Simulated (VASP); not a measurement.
Here is a VASP 6.6.1 calculation.

The input INCAR:

```
SYSTEM = BaS
PREC = Accurate ; ENCUT = 520
EDIFF = 1E-7 ; ISMEAR = 0
SIGMA = 0.01 ; LREAL = .FALSE.
LASPH = .TRUE. ; NELM = 100
ALGO = Normal ; ISIF = 2
LWAVE = .FALSE. ; LCHARG = .FALSE.
GGA = PS ; ISYM = 0
NBANDS = 15
```

KPOINTS

```
Automatic mesh
0
Gamma
  6 6 6
  0.5 0.5 0.5
```

The input POSCAR:

```
BaS
1.0
    0.0000000000      3.2119099263      3.2119099263
    3.2119099263      0.0000000000      3.2119099263
    3.2119099263      3.2119099263      0.0000000000
Ba S
1 1
Direct
    0.0000000000      0.0000000000      0.0000000000
    0.5000000000      0.5000000000      0.5000000000
```

Potentials or basis: VASP PAW PBE potentials, release 64 (Ba_sv, S).

The run is started by

```console
$ cat potpaw_PBE.64/Ba_sv/POTCAR potpaw_PBE.64/S/POTCAR > POTCAR
$ mpirun -np 1 vasp_std > vasp.out
```

Question: Predict the band gap on the k mesh.

Answer: 2.29 eV (least direct gap 2.41 eV).

Question: Estimate the pressure.

Answer: -1.2 GPa.

Caveat: the PAW data sets were made with another functional, which shifts forces and pressure a little; spin-orbit coupling is left out, which moves the levels of the heavy elements; a shifted mesh leaves out Γ, where band edges can lie. A k mesh can miss the band edges.

Run time: the PBEsol single point behind this (2 atoms in its input) took 10 min of wall time on one MPI rank of virtual AMD Turin. The host was shared, so the time is rough.
